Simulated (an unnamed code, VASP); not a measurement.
# PtF2: VASP beside the unnamed code

```
Pt F
1.0
     1.79762   -2.41128    0.00000
     1.79762    2.41128    0.00000
     0.00000    0.00000    4.68935
Pt F
1 2
Cartesian
  1.7976 0.0000 1.3118
  2.6670 0.0000 2.8171
  0.9282 0.0000 2.8171
```

Alike in both runs: task single point; functional PBE; k mesh 6 × 6 × 4; occupations gaussian, width 0.1 eV; no spin polarisation.

|  | VASP | unnamed code |
| --- | --- | --- |
| version | VASP 6.6.1 | unnamed code |
| potentials or method | VASP PAW PBE potentials, release 64 (Pt_sv_GW, F), cutoff 700 eV | scalar-relativistic, plane waves, PAW |
| valence electrons in the cell | 32 | 32 |

|  | VASP | unnamed code | unnamed code less VASP |
| --- | --- | --- | --- |
| gap on the k mesh at the Fermi level (eV) | none | none | - |
| rms of the force components (eV/Å) | 5.760 | 5.506 | -0.2546 |

Atom by atom the forces differ by 0.264 eV/Å (rms over components). A gap of «none» marks a metal or a gap that the smearing closes.

The k mesh is coarse, so the values compare programs but aren't converged. Spin-orbit coupling is off throughout.

Run times:

- unnamed code: 1.4 s of wall time on 1 thread of an AMD EPYC 9R14 (Zen 4), started by `dft run input.yaml --threads 1 --pin off --max-ram 2560MiB --backend cpu --events-out ev --progress --plain --runs-dir out`.

Each run was timed once on a shared host, so it is rough. A run may also have computed things that aren't shown. The unnamed code was a development build. These times show the scale of the cost.
